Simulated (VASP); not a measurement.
A run of VASP 6.6.1 is set up as follows.

File INCAR:

```
SYSTEM = Pt
ALGO     = Normal         ! electronic algorithm
EDIFF    = 1E-7           ! SCF threshold, eV
EDIFFG   = -0.05          ! ionic threshold
ENCUT    = 500            ! plane-wave cutoff, eV
GGA      = RP             ! functional
GGA_COMPAT= .FALSE.      
IBRION   = 2              ! ionic algorithm
ISIF     = 3              ! what is computed and relaxed
ISMEAR   = 0              ! smearing method
LASPH    = .TRUE.         ! aspherical terms in the spheres
LCHARG   = .FALSE.        ! write CHGCAR
LREAL    = .FALSE.        ! projectors in reciprocal space
LWAVE    = .FALSE.        ! write WAVECAR
NELM     = 120            ! most SCF steps
NELMIN   = 4            
NSW      = 100            ! ionic steps
PREC     = Accurate       ! precision mode
SIGMA    = 0.1            ! smearing width, eV
```

File KPOINTS:

```
k-points
0
G
  8 8 8
  0 0 0
```

Contents of POSCAR:

```
Pt
1.0
    0.0000000000      1.9715751800      1.9715751800
    1.9715751800      0.0000000000      1.9715751800
    1.9715751800      1.9715751800      0.0000000000
Pt
1
Direct
    0.0000000000      0.0000000000      0.0000000000
```

Potentials or basis: VASP PAW PBE potentials, release 64 (Pt).

Run with:

```bash
$ cat potpaw_PBE.64/Pt/POTCAR > POTCAR
$ mpirun -np 1 vasp_std > vasp.out
```

Q: What does it give for the relaxed cell?

A: a = 2.820 Å, b = 2.820 Å, c = 2.820 Å, α = 60.00°, β = 60.00°, γ = 60.00°.

Q: Estimate the space group after relaxing (to 0.1 Å).

A: Fm-3m (No. 225).

Q: Estimate the band gap on the k mesh.

A: Zero (bands 5 and 6 overlap by 2.04 eV).

The path:
| step | energy change (eV) | largest force (eV/Å) | pressure (GPa) | volume (Å³) |
| --- | --- | --- | --- | --- |
| 1 | 0.0000 | 0.0000 | 8.32 | 15.33 |
| 2 | 0.0530 | 0.0000 | -14.40 | 17.16 |
| 3 | -0.0126 | 0.0000 | -0.25 | 15.85 |

Caveat: the PAW data sets were made with another functional, which shifts forces and pressure a little; spin-orbit coupling is left out, which moves the levels of the heavy elements.

Timing: a run of the RPBE cell relaxation behind this took 12 s on one MPI rank of Intel Xeon 8481C. The host was shared, so the time is rough.
